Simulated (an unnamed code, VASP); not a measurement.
# Two plane-wave programs on AlN

```xyz
8
Lattice="-1.6378 2.8368 0.0000 0.0000 0.0000 4.1006 4.9135 2.8368 0.0000" Properties=species:S:1:pos:R:3 pbc="T T T"
Al    0.0000    1.5192    3.0755
Al    1.6378    4.7280    3.0755
Al    1.6378    0.9456    1.0252
Al    3.2757    3.7824    1.0252
N     0.0000    1.8912    1.0252
N     1.6378    4.7280    1.0252
N     1.6378    0.9456    3.0755
N     3.2757    3.7824    3.0755
```

Alike in both runs: task single point; functional LDA; k mesh 8 × 6 × 4; occupations gaussian, width 0.05 eV; no spin polarisation.

|  | VASP | unnamed code |
| --- | --- | --- |
| version | VASP 6.6.1 | unnamed code |
| potentials or method | VASP PAW LDA potentials, release 64 (Al, N) | scalar-relativistic, plane waves, PAW |
| plane-wave cutoff (eV) | 520 | 420 |
| valence electrons in the cell | 32 | 32 |

VASP gave:

```
gap on the k mesh at the Fermi level (eV)                     : 3.12
least direct gap on the mesh (eV)                             : 3.12
pressure (GPa)                                                : 4.9
traceless stress, the component that is largest in VASP (GPa) : 10.45
rms of the force components (eV/Å)                            : 1.249
```

Task: What did the unnamed code give for the same quantities?

Result: gap on the k mesh at the Fermi level (eV): 3.12; least direct gap on the mesh (eV): 3.12; pressure (GPa): 4.2; traceless stress, the component that is largest in VASP (GPa): 10.02; rms of the force components (eV/Å): 1.226.

The unnamed code warns that its potentials were made for another functional, while VASP's fit it. LDA's correlation is that of Perdew and Zunger in VASP and of Perdew and Wang (1992) in the unnamed code. Atom by atom the forces differ by 0.027 eV/Å (rms over components).

Time and hardware:

- unnamed code: 9.9 s of wall time on 2 threads of an Arm Neoverse N1, started by `dft run input.yaml --threads 2 --pin off --max-ram 4096MiB --backend cpu --events-out ev --progress --plain --runs-dir out`.

Each time is that of a single run on a shared host, so it is rough. A time includes anything else that the run computed. The unnamed code was a development build. These times show the scale of the cost.
